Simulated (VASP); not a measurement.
# CuAu (P4mm) in VASP: single point with PBEsol

Aim: the single point of CuAu with PBEsol.

Everything below comes from runs of VASP 6.6.1. Logs are shortened: lines on timing, memory, paths and dates and some standing lists are left out, and cuts for length are marked.

### Step 1. The cell of the first run

It takes space group P4mm (No. 99, tetragonal). The conventional cell has a = 2.800 Å, b = 2.800 Å, c = 3.670 Å, α = 90.00°, β = 90.00°, γ = 90.00°. Within 3.4 Å of Cu (site symmetry 4mm) lie 8 Au at 2.60 to 2.80 Å and 4 Cu at 2.80 Å. Au (site symmetry 4mm) has 8 Cu at 2.60 to 2.80 Å and 4 Au at 2.80 Å within 3.4 Å.

### Step 2. Single point, PBEsol (atom 2 (Au) moved by (+0.000, -0.150) A along y and z)

INCAR

```
SYSTEM = CuAu
PREC     = Accurate       ! precision mode
ENCUT    = 600            ! plane-wave cutoff, eV
EDIFF    = 1E-6           ! SCF threshold, eV
ISMEAR   = 0              ! smearing method
SIGMA    = 0.15           ! smearing width, eV
LREAL    = .FALSE.        ! projectors in reciprocal space
LASPH    = .TRUE.         ! aspherical terms in the spheres
NELM     = 120            ! most SCF steps
ALGO     = Normal         ! electronic algorithm
ISIF     = 2              ! what is computed and relaxed
LWAVE    = .FALSE.        ! write WAVECAR
LCHARG   = .FALSE.        ! write CHGCAR
GGA      = PS             ! functional
NBANDS   = 18             ! bands
GGA_COMPAT= .FALSE.
```

KPOINTS

```
Automatic mesh
0
G
  18 18 14
  0 0 0
```

POSCAR

```
CuAu
1.0
    2.8000000000      0.0000000000      0.0000000000
    0.0000000000      2.8000000000      0.0000000000
    0.0000000000      0.0000000000      3.6700000000
Cu Au
1 1
Direct
    0.5000000000      0.5000000000      0.5000000000
    0.0000000000      0.0000000000     -0.0408719346
```

Potentials or basis: VASP PAW PBE potentials, release 64 (Cu, Au).

Started as:

```sh
cat potpaw_PBE.64/Cu/POTCAR potpaw_PBE.64/Au/POTCAR > POTCAR
mpirun -np 1 vasp_std > vasp.out
```

OUTCAR:

```text
SYSTEM = CuAu
   PREC = Accurate
   ENCUT = 600
   EDIFF = 1E-6
   ISMEAR = 0
   LREAL = .FALSE.
   LASPH = .TRUE.
   NELM = 120
   ISIF = 2
   GGA = PS

 ion  position               nearest neighbor table
   1  0.500  0.500  0.500-   2 2.60   2 2.60   2 2.60   2 2.60   2 2.80   2 2.80   2 2.80   2 2.80

   2  0.000  0.000  0.959-   1 2.60   1 2.60   1 2.60   1 2.60   1 2.80   1 2.80   1 2.80   1 2.80

  LATTYP: Found a simple tetragonal cell.
 ALAT       =     2.8000000000
 C/A-ratio  =     1.3107142857

  Lattice vectors:

 A1 = (   2.8000000000,   0.0000000000,   0.0000000000)
 A2 = (   0.0000000000,   2.8000000000,   0.0000000000)
 A3 = (   0.0000000000,   0.0000000000,   3.6700000000)

Analysis of symmetry for initial positions (statically):
=====================================================================
 Subroutine PRICEL returns:
 Original cell was already a primitive cell.

 Routine SETGRP: Setting up the symmetry group for a
 simple tetragonal supercell.

 Subroutine GETGRP returns: Found  8 space group operations
 (whereof  8 operations were pure point group operations)
 out of a pool of 16 trial point group operations.

The static configuration has the point symmetry C_4v.

Analysis of symmetry for dynamics (positions and initial velocities):
=====================================================================
 Subroutine PRICEL returns:
 Original cell was already a primitive cell.

 Routine SETGRP: Setting up the symmetry group for a
 simple tetragonal supercell.

 Subroutine GETGRP returns: Found  8 space group operations
 (whereof  8 operations were pure point group operations)
 out of a pool of 16 trial point group operations.

The dynamic configuration has the point symmetry C_4v.

 Subroutine INISYM returns: Found  8 space group operations
 (whereof  8 operations are pure point group operations),
 and found     1 'primitive' translations

----------------------------------------------------------------------------------------

                                     Primitive cell

  volume of cell :      28.7728

  direct lattice vectors                    reciprocal lattice vectors
     2.800000000  0.000000000  0.000000000     0.357142857  0.000000000  0.000000000
     0.000000000  2.800000000  0.000000000     0.000000000  0.357142857  0.000000000
     0.000000000  0.000000000  3.670000000     0.000000000  0.000000000  0.272479564

  length of vectors
[... 81 lines left out ...]
   NELM   =    120;   NELMIN=  2; NELMDL= -5     # of ELM steps
   EDIFF  = 0.1E-05   stopping-criterion for ELM
   LREAL  =      F    real-space projection
   EDIFFG = 0.1E-04   stopping-criterion for IOM
   NSW    =      0    number of steps for IOM
   IBRION =     -1    ionic relax: 0-MD 1-quasi-New 2-CG
   NFREE  =      0    steps in history (QN), initial steepest desc. (CG)
   ISIF   =      2    stress and relaxation
   ISYM   =      2    0-nonsym 1-usesym 2-fastsym
   POTIM  = 0.5000    time-step for ionic-motion
   TEBEG  =    0.0;   TEEND  =   0.0 temperature during run
   PSTRESS=    0.0 pullay stress
   NELECT =      22.0000    total number of electrons
   NUPDOWN=      -1.0000    fix difference up-down
   EMIN   =  10.00;   EMAX   =-10.00  energy-range for DOS
   EFERMI =   0.00;   METHOD = LEGACY
   ISMEAR =     0;   SIGMA  =   0.15  broadening in eV -4-tet -1-fermi 0-gaus
   EFERMI_NEDOS =   21; number of points for ismear=-14 and -15
   IALGO  =     38    algorithm
   IMIX   =      4    mixing-type and parameters
     AMIX     =   0.40;   BMIX     =  1.00
     AMIX_MAG =   1.60;   BMIX_MAG =  1.00
  volume/ion in A,a.u.               =      14.39        97.08
  Fermi-wavevector in a.u.,A,eV,Ry     =   1.497000  2.828919 30.490762  2.241008
  Thomas-Fermi vector in A             =   2.608944
   LORBIT       =      0    0 simple, 1 ext, 2 COOP (PROOUT), +10 PAW based schemes
   GGA     = PS    functional components
   LHFCALC =     F    Hartree Fock is set to
   AEXX    =    0.0000 exact exchange contribution
   IVDW    =     0    specifies the selected vdW correction
   LEPSILON=     F    determine dielectric tensor
   LRPA    =     F    only Hartree local field effects (RPA)
 non-spin polarized calculation
 Gauss-broadening in eV      SIGMA  =   0.15
  energy-cutoff  :      600.00
  volume of cell :       28.77
 maximum number of plane-waves:       980
 NGX is ok and might be reduce to    24

 number of electron      22.0000014 magnetization

 Free energy of the ion-electron system (eV)
  ---------------------------------------------------
  ext. energy  EPLUGINS =         0.00000000
  ---------------------------------------------------
  free energy    TOTEN  =        -8.28078673 eV

  energy without entropy =       -8.27368666  energy(sigma->0) =       -8.27723669

 E-fermi :   8.7345     XC(G=0): -12.8941

 val. band max:        8.7327652603   @ k =   0.3889   0.2222   0.4286
 cond. band min:       8.7369838395   @ k =   0.3889   0.3333   0.2857
 fundamental gap:      0.0042185792
 Fermi energy:         8.7344530567

 k-point     1 :       0.0000    0.0000    0.0000
  band No.  band energies     occupation
      1      -1.2284      2.00000
      2       1.9790      2.00000
      3       2.1624      2.00000
      4       4.6031      2.00000
      5       4.6031      2.00000
      6       5.6569      2.00000
[... 481 lines left out ...]
      5       4.6316      2.00000
      6       4.7697      2.00000
[... 10 lines left out ...]
     17      23.3876      0.00000
     18      26.1689      0.00000

 [... further k-points ...]

------------------------ aborting loop because EDIFF is reached ----------------------------------------

  FORCE on cell =-STRESS in cart. coord.  units (eV):
  Direction    XX          YY          ZZ          XY          YZ          ZX
  --------------------------------------------------------------------------------------
  -------------------------------------------------------------------------------------
  Total        0.1083519      0.1083519     -0.1155384      0.0000000      0.0000000      0.0000000
  in kB        6.0334383      6.0334383     -6.4336095      0.0000000      0.0000000      0.0000000
  external PRESSURE =       1.8777557 kB  Pullay stress =       0.0000000 kB

 VOLUME and BASIS-vectors are now :
 -----------------------------------------------------------------------------
  energy-cutoff  :      600.00
  volume of cell :       28.77
      direct lattice vectors                 reciprocal lattice vectors
     2.800000000  0.000000000  0.000000000     0.357142857  0.000000000  0.000000000
     0.000000000  2.800000000  0.000000000     0.000000000  0.357142857  0.000000000
     0.000000000  0.000000000  3.670000000     0.000000000  0.000000000  0.272479564

 POSITION                                       TOTAL-FORCE (eV/Angst)
 -----------------------------------------------------------------------------------
      1.40000      1.40000      1.83500         0.000000      0.000000     -1.036489
      0.00000      0.00000      3.52000        -0.000000      0.000000      1.036489
 -----------------------------------------------------------------------------------
    total drift:                                0.000000      0.000000     -0.000161

  FREE ENERGIE OF THE ION-ELECTRON SYSTEM (eV)
  ---------------------------------------------------
  free  energy   TOTEN  =        -8.2807867311 eV

  energy  without entropy=       -8.2736866558  energy(sigma->0) =       -8.27723669
```

OSZICAR:

```text
N       E                     dE             d eps       ncg     rms          rms(c)
DAV:   1     0.137090548911E+03    0.13709E+03   -0.12012E+04 17042   0.194E+03
DAV:   2    -0.340772144338E+01   -0.14050E+03   -0.13179E+03 16032   0.318E+02
DAV:   3    -0.940101867667E+01   -0.59933E+01   -0.58397E+01 18570   0.750E+01
DAV:   4    -0.948670716277E+01   -0.85688E-01   -0.85608E-01 19772   0.752E+00
DAV:   5    -0.948877720701E+01   -0.20700E-02   -0.20699E-02 20394   0.118E+00    0.128E+01
DAV:   6    -0.887639102134E+01    0.61239E+00   -0.88354E+00 17018   0.837E+01    0.589E+00
DAV:   7    -0.835614708097E+01    0.52024E+00   -0.32522E+00 19706   0.886E+01    0.610E+00
DAV:   8    -0.828955767468E+01    0.66589E-01   -0.24936E-01 23138   0.121E+01    0.288E+00
DAV:   9    -0.828123657493E+01    0.83211E-02   -0.16243E-02 24210   0.253E+00    0.161E-01
DAV:  10    -0.828080940724E+01    0.42717E-03   -0.28774E-03 22266   0.941E-01    0.783E-02
DAV:  11    -0.828079123878E+01    0.18168E-04   -0.81413E-05 23564   0.110E-01    0.240E-02
DAV:  12    -0.828078633778E+01    0.49010E-05   -0.11279E-05 22780   0.108E-01    0.147E-02
DAV:  13    -0.828078673109E+01   -0.39331E-06   -0.13987E-06  9378   0.114E-02
   1 F= -.82807867E+01 E0= -.82772367E+01  d E =-.710008E-02
```

stdout:

```text
POSCAR found type information on POSCAR CuAu
 POSCAR found :  2 types and       2 ions
 scaLAPACK will be used
 -----------------------------------------------------------------------------
|                                                                             |
|                                                                             |
|     You enforced a specific xc type in the INCAR file but a different       |
|     I HOPE YOU KNOW WHAT YOU ARE DOING!                                     |
|                                                                             |
 -----------------------------------------------------------------------------

 LDA part: xc-table for (Slater+PW92), standard interpolation
 POSCAR, INCAR and KPOINTS ok, starting setup
 FFT: planning ... GRIDC
 FFT: planning ... GRID_SOFT
 FFT: planning ... GRID
 WAVECAR not read
 entering main loop
```

Wall time 6.7 min (1 thread of Oxide Virtual Turin-like, shared host); peak memory 0.36 GiB.

What came out:

```yaml
Free_energy: -8.2808 eV
Pressure: 0.2 GPa
Largest_force: 1.036 eV/Å
Band_gap_on_the_k_mesh: zero (bands 11 and 12 overlap by 7.26 eV)
```

Forces on the atoms (eV/Å):
```
Cu   0.000  0.000 -1.036
Au   0.000  0.000  1.036
```

Caveat: the cell differs from its parent crystal (atom 2 (Au) moved by (+0.000, -0.150) A along y and z); the PAW data sets were made with another functional, which shifts forces and pressure a little; spin-orbit coupling is left out, which moves the levels of the heavy elements.
